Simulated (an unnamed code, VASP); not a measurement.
# Si2Ge: VASP beside the unnamed code

```
Si Ge
1.0
     2.97788    0.00000    0.00000
    -1.48894    2.57892    0.00000
     0.00000    0.00000    6.54704
Si Ge
2 1
Direct
  0.66667 0.33333 0.85608
  0.33333 0.66667 0.14392
  0.00000 0.00000 0.50000
```

Alike in both runs: functional PBE; k mesh 18 × 18 × 8; occupations gaussian, width 0.1 eV; no spin polarisation.

The unnamed code relaxed the structure, and its values are those at the end. VASP's run is a single point on that final structure, the one shown.

|  | VASP | unnamed code |
| --- | --- | --- |
| version | VASP 6.6.1 | unnamed code |
| potentials or method | VASP PAW PBE potentials, release 64 (Si, Ge_d) | scalar-relativistic, plane waves, PAW |
| plane-wave cutoff (eV) | 520 | 420 |
| valence electrons in the cell | 22 | 22 |

|  | VASP | unnamed code | unnamed code less VASP |
| --- | --- | --- | --- |
| gap on the k mesh at the Fermi level (eV) | none | none | - |
| pressure (GPa) | -0.1 | 0.0 | +0.05 |
| rms of the force components (eV/Å) | 0.004 | 0.001 | -0.0033 |

A gap of «none» marks a metal or a gap that the smearing closes.

How long it took:

|  | VASP | unnamed code |
| --- | --- | --- |
| wall time | not given | 35 s |
| run on | 1 core | 1 thread |
| processor | Intel Xeon 8259CL | Intel Xeon 6975P-C (Granite Rapids) |
| launch command | `mpirun -np 1 vasp_std > vasp.out` | `dft run input.yaml --threads 1 --pin off --max-ram 2560MiB --backend cpu --events-out ev --progress --plain --runs-dir out` |

Each run was timed once on a host shared with other jobs, which can slow it. The unnamed code's time covers its whole relaxation, of 6 steps. The unnamed code was a development build.
